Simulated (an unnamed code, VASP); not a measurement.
**One calculation of NbInS4, two programs**

```
CELL_PARAMETERS angstrom
3.37926 0.00000 0.00000
0.00000 3.37926 0.00000
0.00000 0.00000 9.02570
ATOMIC_POSITIONS crystal
Nb 0.50000 0.50000 0.50000
In 0.00000 0.00000 0.00000
S 0.00000 0.00000 0.63820
S 0.50000 0.50000 0.17340
S 0.50000 0.50000 0.82660
S 0.00000 0.00000 0.36180
```

Change from the starting cell: species swapped into the CeDyC4 type (P4/mmm, No. 123).

Alike in both runs: task relaxation of cell and atoms; functional PBE; k mesh 6 × 6 × 2; occupations gaussian, width 0.1 eV; no spin polarisation.

|  | VASP | unnamed code |
| --- | --- | --- |
| version | VASP 6.6.1 | unnamed code |
| potentials or method | VASP PAW PBE potentials, release 64 (Nb_sv, In_d, S), cutoff 600 eV | scalar-relativistic, plane waves, PAW |
| valence electrons in the cell | 50 | 50 |

VASP gave:

```
gap on the k mesh at the Fermi level, each at its own relaxed structure (eV) : none
relaxed volume (Å³/atom)                                                     : 21.07
relaxed cell length with the largest relative difference (Å)                 : 12.999
```

**Question.** Estimate the unnamed code's values.

**Answer.** gap on the k mesh at the Fermi level, each at its own relaxed structure (eV): none; relaxed volume (Å³/atom): 21.18; relaxed cell length with the largest relative difference (Å): 13.074.

A gap of «none» marks a metal or a gap that the smearing closes.

Noted on VASP's run: the volume moved by over 15 %.

How long it took:

|  | VASP | unnamed code |
| --- | --- | --- |
| wall time | not given | 82 s |
| run on | 1 core | 1 thread |
| processor | Intel Xeon 6975P-C (Granite Rapids) | Intel Xeon at 2.7 GHz |
| launch command | `mpirun -np 1 vasp_std > vasp.out` | `dft run input.yaml --threads 1 --pin off --max-ram 2560MiB --backend cpu --events-out ev --progress --plain --runs-dir out` |

Each time is that of a single run on a shared host, so it is rough. The unnamed code's time covers its whole relaxation, of 19 steps. The unnamed code was a development build. These times show the scale of the cost.
